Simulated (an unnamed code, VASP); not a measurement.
**SiC: VASP beside the unnamed code**

```
Si C
1.0
     3.07569    0.00000    0.00000
    -1.53785    2.66363    0.00000
     0.00000    0.00000   10.07065
Si C
4 4
Direct
  0.75597 0.34646 0.93483
  0.27281 0.67743 0.42554
  0.91554 0.92867 0.66876
  0.17062 0.11143 0.20292
  0.60761 0.26964 0.76361
  0.28589 0.62651 0.26583
  0.99441 0.08132 0.48507
  0.99715 0.95856 0.00544
```

Change from the starting cell: all atoms moved at random (sigma 0.22 Å a component).

Alike in both runs: task single point; functional PBE; k mesh 12 × 12 × 4; occupations gaussian, width 0.05 eV; no spin polarisation.

```csv
,VASP,unnamed code
version,VASP 6.6.1,unnamed code
potentials or method,"VASP PAW PBE potentials, release 64 (Si, C)","scalar-relativistic, plane waves, PAW"
plane-wave cutoff (eV),520,420
valence electrons in the cell,32,32
```

```csv
,VASP,unnamed code,unnamed code less VASP
gap on the k mesh at the Fermi level (eV),0.03,0.03,+0.001
least direct gap on the mesh (eV),1.59,1.59,+0.002
pressure (GPa),18.5,18.6,+0.13
"traceless stress, the component that is largest in VASP (GPa)",-14.40,-14.45,-0.043
rms of the force components (eV/Å),3.809,3.817,+0.0075
```

Atom by atom the forces differ by 0.011 eV/Å (rms over components).

How long it took:

|  | VASP | unnamed code |
| --- | --- | --- |
| wall time | not given | 21 s |
| run on | 1 core | 2 threads |
| processor | Intel Xeon Platinum 8488C (Sapphire Rapids) | Arm Neoverse V2 |
| launch command | `mpirun -np 1 vasp_std > vasp.out` | `dft run input.yaml --threads 2 --pin off --max-ram 5120MiB --backend cpu --events-out ev --progress --plain --runs-dir out` |

Each run was timed once on a shared host, so it is rough. A time includes anything else that the run computed. The unnamed code was a development build.
